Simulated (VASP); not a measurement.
Set up this calculation in VASP 6.6.1, as the native input.

| Property | Result |
| --- | --- |
| Task | single point |
| Functional | PBE |
| Potentials or basis | VASP PAW PBE potentials, release 64 (Mn_pv, O) |
| Cutoff | 520 eV |
| k mesh | 13 × 13 × 13 |
| Occupations | fermi-dirac, width 0.05 eV |
| Spin | collinear spin, ferromagnetic start |
| Starting moments | [4.0, 0.0] μB |
| Dipole correction | no |
| Further INCAR settings | ALGO = Normal; EDIFF = 1e-06; NBANDS = 20 |

The structure of MnO (rocksalt type) lies in POSCAR:

```
MnO
1.0
    0.0000000000      2.2416853692      2.2416853692
    2.2416853692      0.0000000000      2.2416853692
    2.2416853692      2.2416853692      0.0000000000
Mn O
1 1
Direct
    0.0000000000      0.0000000000      0.0000000000
    0.5000000000      0.5000000000      0.5000000000
```

This cell differs from its parent crystal: volume scaled by 1.03.

One way to write it, as run:

INCAR

```
PREC = Accurate
ENCUT = 520
EDIFF = 1E-6
ISMEAR = -1
SIGMA = 0.05
LREAL = False
LASPH = True
NELM = 150
ALGO = Normal
ISIF = 2
LWAVE = False
LCHARG = False
ISPIN = 2
MAGMOM = 4 0
LORBIT = 11
LMAXMIX = 4
GGA = PE
NBANDS = 20
```

KPOINTS

```
regular mesh
0
Gamma
  13 13 13
```

Potentials or basis: VASP PAW PBE potentials, release 64 (Mn_pv, O).

Run with:

```sh
$ cat potpaw_PBE.64/Mn_pv/POTCAR potpaw_PBE.64/O/POTCAR > POTCAR
$ mpirun -np 1 vasp_std > vasp.out
```

It gave:

```
Pressure                                              : -2.6 GPa
Net moment                                            : 4.83 μB per cell
Site moments                                          : Mn +4.38; O +0.21 μB
Valence electrons inside the program's atomic spheres : Mn 11.33; O 4.97
```

Caveat: a cell with one magnetic atom can't hold antiferromagnetic order, which such compounds often take.

Wall time 24 s on 1 thread of Intel(R) Xeon(R) 6975P-C (Granite Rapids), on a shared host, peak memory 0.18 GiB.
